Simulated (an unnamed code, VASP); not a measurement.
Zr2C: VASP beside the unnamed code

The input INCAR:

```
SYSTEM = Zr2C
  PREC = Accurate
  ENCUT = 520
  EDIFF = 1E-6
  ISMEAR = 0
  SIGMA = 0.2
  LREAL = .False.
  LASPH = .True.
  NELM = 80
  ALGO = Normal
  ISIF = 2
  LWAVE = .False.
  LCHARG = .False.
  GGA = PE
  NBANDS = 37
```

KPOINTS

```
Automatic mesh
0
Gamma
  6 6 4
  0 0 0
```

The input POSCAR:

```
Zr2C
1.0
    3.3354653597      0.0000000000      0.0000000000
   -1.6677326798      0.9628659116      5.3828681000
    0.0000000000     -5.7771954698      0.0000000000
Zr C
4 2
Direct
    0.3833535000      0.7667070000      0.1277845000
    0.8833535000      0.7667070000      0.6277845000
    0.1166465000      0.2332930000      0.3722155000
    0.6166465000      0.2332930000      0.8722155000
    0.0000000000      0.0000000000      0.0000000000
    0.5000000000      0.0000000000      0.5000000000
```

Input for the unnamed code:

```yaml
crystal:
  lattice:
    - [3.3354653597, 0.0, 0.0]
    - [-1.6677326798, 0.9628659116, 5.3828681]
    - [0.0, -5.7771954698, 0.0]
  atoms:
    - { symbol: Zr, position: [0.3833535, 0.766707, 0.1277845] }
    - { symbol: Zr, position: [0.8833535, 0.766707, 0.6277845] }
    - { symbol: Zr, position: [0.1166465, 0.233293, 0.3722155] }
    - { symbol: Zr, position: [0.6166465, 0.233293, 0.8722155] }
    - { symbol: C, position: [0.0, 0.0, 0.0] }
    - { symbol: C, position: [0.5, 0.0, 0.5] }
basis:
  ecutwfc: 420
kpoints:
  mp_grid: { grid: [6, 6, 4] }
hamiltonian:
  xc: pbe
scf:
  occupations: { method: gaussian, width: 0.2 }
  lower_state_search: "off"
output:
  forces: true
  stress: true
  eigenvalues: true
```

Alike in both runs: task single point; functional PBE; k mesh 6 × 6 × 4; occupations gaussian, width 0.2 eV; no spin polarisation.

|  | VASP | unnamed code |
| --- | --- | --- |
| version | VASP 6.6.1 | unnamed code |
| potentials or method | VASP PAW PBE potentials, release 64 (Zr_sv, C), cutoff 520 eV | scalar-relativistic, plane waves, PAW |
| valence electrons in the cell | 56 | 56 |

```csv
,VASP,unnamed code,unnamed code less VASP
gap on the k mesh at the Fermi level (eV),none,none,-
pressure (GPa),0.2,0.1,-0.14
"traceless stress, the component that is largest in VASP (GPa)",-0.13,-0.13,-0.001
rms of the force components (eV/Å),0.013,0.005,-0.0074
```

Atom by atom the forces differ by 0.008 eV/Å (rms over components). A gap of «none» marks a metal or a gap that the smearing closes. The functional is the same, so the differences come from potentials, cutoffs and numerics.

Run times:

- unnamed code: 8.8 s of wall time on 1 thread of an Arm Neoverse V1, started by `dft run input.yaml --threads 1 --pin off --max-ram 3072MiB --backend cpu --events-out ev --progress --plain --runs-dir out`.

Each time is that of a single run on a host shared with other jobs, which can slow it. A time includes anything else that the run computed. The unnamed code was a development build.
